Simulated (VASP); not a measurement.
# Si2As3: relaxation of cell and atoms with PBE

Crystal: Si2As3.

```
CELL_PARAMETERS angstrom
5.53091 0.00000 0.00000
-2.76545 4.78990 0.00000
0.00000 0.00000 4.75728
ATOMIC_POSITIONS crystal
Si 0.33333 0.66667 0.00000
Si 0.66667 0.33333 0.00000
As 0.50000 0.00000 0.50000
As 0.00000 0.50000 0.50000
As 0.50000 0.50000 0.50000
```

The cell was generated, and may not be a known phase.

* Program: VASP 6.6.1
* Task: relaxation of cell and atoms
* Functional: PBE
* Potentials or basis: VASP PAW PBE potentials, release 64 (Si, As)
* Cutoff: 500 eV
* k mesh: 4 × 4 × 4
* Occupations: gaussian, width 0.2 eV
* Spin: no spin polarisation
* Dipole correction: no
* Further INCAR settings: ALGO = Normal; EDIFF = 1e-07; IBRION = 2; EDIFFG = -0.08; NSW = 36; ISIF = 3

```
Relaxed volume                        : 24.99 Å³/atom
Relaxed cell                          : a = 6.066 Å, b = 6.066 Å, c = 3.921 Å, α = 90.00°, β = 90.00°, γ = 120.00°
Space group after relaxing (to 0.1 Å) : P6/mmm (No. 191)
Energy gained by relaxing             : 127.1 meV/atom
Ionic steps                           : 11
Pressure after relaxing               : 0.3 GPa
Band gap on the k mesh                : zero (an odd number of electrons rules out a gap without spin polarisation)
```

Stress tensor (GPa, compression positive):
```
0.37 0.00 0.00
0.00 0.37 0.00
0.00 0.00 0.09
```

The path:
| step | energy change (eV) | largest force (eV/Å) | pressure (GPa) | volume (Å³) |
| --- | --- | --- | --- | --- |
| 1 | 0.0000 | 0.0000 | -2.18 | 126.03 |
| 2 | -0.2334 | 0.0000 | 0.87 | 119.73 |
| 3 | -0.2618 | 0.0000 | 2.71 | 116.82 |
| 4 | -0.4169 | 0.0000 | 1.03 | 121.29 |
| 5 | -0.5639 | 0.0000 | -2.71 | 133.84 |
| 6 | -0.5854 | 0.0000 | -1.52 | 128.93 |
| 7 | -0.5901 | 0.0000 | -1.80 | 130.03 |
| 8 | -0.6037 | 0.0000 | -0.14 | 127.88 |
| 9 | -0.6235 | 0.0000 | -1.05 | 128.90 |
| 10 | -0.6235 | 0.0000 | -1.17 | 129.02 |
| 11 | -0.6353 | 0.0000 | 0.27 | 124.95 |

Final structure:
```yaml
crystal:
  lattice:
    - [6.06599, 0.00000, 0.00000]
    - [-3.03299, 5.25330, 0.00000]
    - [0.00000, 0.00000, 3.92115]
  atoms:
    - { symbol: Si, position: [0.33333, 0.66667, 0.00000] }
    - { symbol: Si, position: [0.66667, 0.33333, 0.00000] }
    - { symbol: As, position: [0.50000, 0.00000, 0.50000] }
    - { symbol: As, position: [0.00000, 0.50000, 0.50000] }
    - { symbol: As, position: [0.50000, 0.50000, 0.50000] }
```

Levels at points of the mesh, in eV from the Fermi level:
```tsv
k point	band 9	band 10	band 11	band 12	band 13	band 14
(0.00, 0.00, 0.00)	-0.57	-0.57	-0.16	0.30	1.38	1.38
(0.50, 0.00, 0.00)	-2.44	-1.95	-1.61	-0.92	-0.62	1.43
(0.00, 0.00, 0.50)	-3.13	-3.13	0.09	0.09	2.63	2.78
(0.50, 0.00, 0.50)	-2.58	-1.47	-1.11	-0.76	-0.51	1.16
```

It took 4.9 min on 1 thread of Intel(R) Xeon(R) Processor (Emerald Rapids), with other jobs on the host, peak memory 0.24 GiB.

Caveat: a cell axis changed by over 15 % at a fixed basis, so the end point is rough; an odd number of electrons without spin polarisation forces a metal; a magnetic or distorted state may lie lower.
